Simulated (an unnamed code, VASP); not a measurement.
## Two plane-wave programs on K

```
CELL_PARAMETERS angstrom
4.31044 0.00000 0.00000
0.00000 4.31044 0.00000
0.00000 0.00000 4.09492
ATOMIC_POSITIONS crystal
K 0.00000 0.00000 0.00000
```

Change from the starting cell: strain +0.000 along x and y, -0.050 along z, atoms carried along.

Alike in both runs: task single point; functional r2SCAN; k mesh 12 × 12 × 12; occupations gaussian, width 0.15 eV; no spin polarisation.

```csv
,VASP,unnamed code
version,VASP 6.6.1,unnamed code
potentials or method,"VASP PAW PBE potentials, release 64 (K_sv)","scalar-relativistic, plane waves, PAW"
plane-wave cutoff (eV),520,500
valence electrons in the cell,9,9
```

|  | VASP | unnamed code | unnamed code less VASP |
| --- | --- | --- | --- |
| gap on the k mesh at the Fermi level (eV) | none | none | - |
| pressure (GPa) | 0.1 | 0.1 | +0.02 |
| traceless stress, the component that is largest in VASP (GPa) | 0.40 | 0.40 | -0.001 |

VASP's potentials were made for PBE, not for r2SCAN. A gap of «none» marks a metal or a gap that the smearing closes. The functional is the same, so the differences come from potentials, cutoffs and numerics.
